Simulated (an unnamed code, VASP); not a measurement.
## AgCl: VASP beside the unnamed code

INCAR

```
PREC     = Accurate       # precision mode
ENCUT    = 600            # plane-wave cutoff, eV
EDIFF    = 1E-6           # SCF threshold, eV
ISMEAR   = 0              # smearing method
SIGMA    = 0.1            # smearing width, eV
LREAL    = False          # projectors in reciprocal space
LASPH    = True           # aspherical terms in the spheres
NELM     = 100            # most SCF steps
ALGO     = Normal         # electronic algorithm
ISIF     = 3              # what is computed and relaxed
LWAVE    = False          # write WAVECAR
LCHARG   = False          # write CHGCAR
GGA      = PE             # functional
IBRION   = 2              # ionic algorithm
NSW      = 90             # ionic steps
EDIFFG   = -0.04          # ionic threshold
```

File KPOINTS:

```
regular mesh
0
Gamma
  6 6 4
```

The input POSCAR:

```
AgCl
1.0
    2.4360977600     -2.4376579400      0.0000000000
    2.4360977600      2.4376579400      0.0000000000
    0.0000000000      0.0000000000      5.3800836500
Ag Cl
2 2
Direct
    0.7500000000      0.7500000000      0.4123970000
    0.5000000000      0.5000000000      0.0000000000
    0.2500000000      0.2500000000      0.5876030000
    0.0000000000      0.0000000000      0.0000000000
```

Input for the unnamed code:

```yaml
crystal:
  lattice:
    - [2.43609776, -2.43765794, 0.0]
    - [2.43609776, 2.43765794, 0.0]
    - [0.0, 0.0, 5.38008365]
  atoms:
    - { symbol: Ag, position: [0.75, 0.75, 0.412397] }
    - { symbol: Ag, position: [0.5, 0.5, 0.0] }
    - { symbol: Cl, position: [0.25, 0.25, 0.587603] }
    - { symbol: Cl, position: [0.0, 0.0, 0.0] }
basis:
  ecutwfc: 420
kpoints:
  mp_grid: { grid: [6, 6, 4] }
hamiltonian:
  xc: pbe
scf:
  occupations: { method: gaussian, width: 0.1 }
  lower_state_search: "off"
output:
  forces: true
  stress: true
  eigenvalues: true
relax:
  adjacent_minimum: "off"
  f_tol: 0.04
  max_steps: 70
  cell: { stress_tol: 0.4 }
```

Alike in both runs: task relaxation of cell and atoms; functional PBE; k mesh 6 × 6 × 4; occupations gaussian, width 0.1 eV; no spin polarisation.

|  | VASP | unnamed code |
| --- | --- | --- |
| version | VASP 6.6.1 | unnamed code |
| potentials or method | VASP PAW PBE potentials, release 64 (Ag, Cl), cutoff 600 eV | scalar-relativistic, plane waves, PAW |
| valence electrons in the cell | 36 | 52 |

The unnamed code gave:

- gap on the k mesh at the Fermi level, each at its own relaxed structure (eV): 0.89
- relaxed volume (Å³/atom): 22.04
- relaxed length of the cell vector where the two differ most in proportion (Å): 5.650

Q: Which values does VASP return?

A: gap on the k mesh at the Fermi level, each at its own relaxed structure (eV): 1.21; relaxed volume (Å³/atom): 26.47; relaxed length of the cell vector where the two differ most in proportion (Å): 6.675.

VASP's potentials hold 36 valence electrons a cell and the unnamed code's 52, so a difference there can come from the potentials and not from the codes.

Noted on VASP's run: the volume moved by over 15 %.

Time and hardware:

|  | VASP | unnamed code |
| --- | --- | --- |
| wall time | not given | 133 s |
| run on | 1 core | 1 thread |
| processor | Intel Xeon 6975P-C (Granite Rapids) | Arm Neoverse V1 |
| launch command | `mpirun -np 1 vasp_std > vasp.out` | `dft run input.yaml --threads 1 --pin off --max-ram 2560MiB --backend cpu --events-out ev --progress --plain --runs-dir out` |

Each time is that of a single run on a host shared with other jobs, which can slow it. The unnamed code's time covers its whole relaxation, of 14 steps. The unnamed code was a development build.
